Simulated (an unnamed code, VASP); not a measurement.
## Two plane-wave programs on Cd3S5

```
Cd S
1.0
    -1.83089    1.83089   12.37754
     1.83089   -1.83089   12.37754
     1.83089    1.83089  -12.37754
Cd S
3 5
Direct
  0.00000 0.00000 0.00000
  0.63134 0.63134 0.00000
  0.36866 0.36866 0.00000
  0.88844 0.88844 0.00000
  0.74321 0.74321 0.00000
  0.11156 0.11156 0.00000
  0.25679 0.25679 0.00000
  0.50000 0.50000 0.00000
```

Alike in both runs: functional PBE; k mesh 5 × 5 × 5; occupations gaussian, width 0.2 eV; no spin polarisation.

The unnamed code relaxed the structure, and its values are those at the end. VASP's run is a single point on that final structure, the one shown.

```csv
,VASP,unnamed code
version,VASP 6.6.1,unnamed code
potentials or method,"VASP PAW PBE potentials, release 64 (Cd, S)","scalar-relativistic, plane waves, PAW"
plane-wave cutoff (eV),520,420
valence electrons in the cell,66,90
```

|  | VASP | unnamed code | unnamed code less VASP |
| --- | --- | --- | --- |
| gap on the k mesh at the Fermi level (eV) | none | none | - |
| pressure (GPa) | 0.5 | 0.2 | -0.34 |
| rms of the force components (eV/Å) | 0.020 | 0.017 | -0.0035 |

A gap of «none» marks a metal or a gap that the smearing closes. VASP's potentials hold 66 valence electrons a cell and the unnamed code's 90, so a difference there can come from the potentials and not from the codes.

The k mesh is coarse, so the values compare programs but aren't converged.

Run times:

|  | unnamed code | VASP |
| --- | --- | --- |
| wall time | 60 s | not given |
| run on | 1 thread | 1 core |
| processor | AMD EPYC 9R45 (Zen 5) | Intel Xeon 6975P-C (Granite Rapids) |
| launch command | `dft run input.yaml --threads 1 --pin off --max-ram 2560MiB --backend cpu --events-out ev --progress --plain --runs-dir out` | `mpirun -np 1 vasp_std > vasp.out` |

Each run was timed once on a host shared with other jobs, which can slow it. The unnamed code's time covers its whole relaxation, of 14 steps. The unnamed code was a development build.
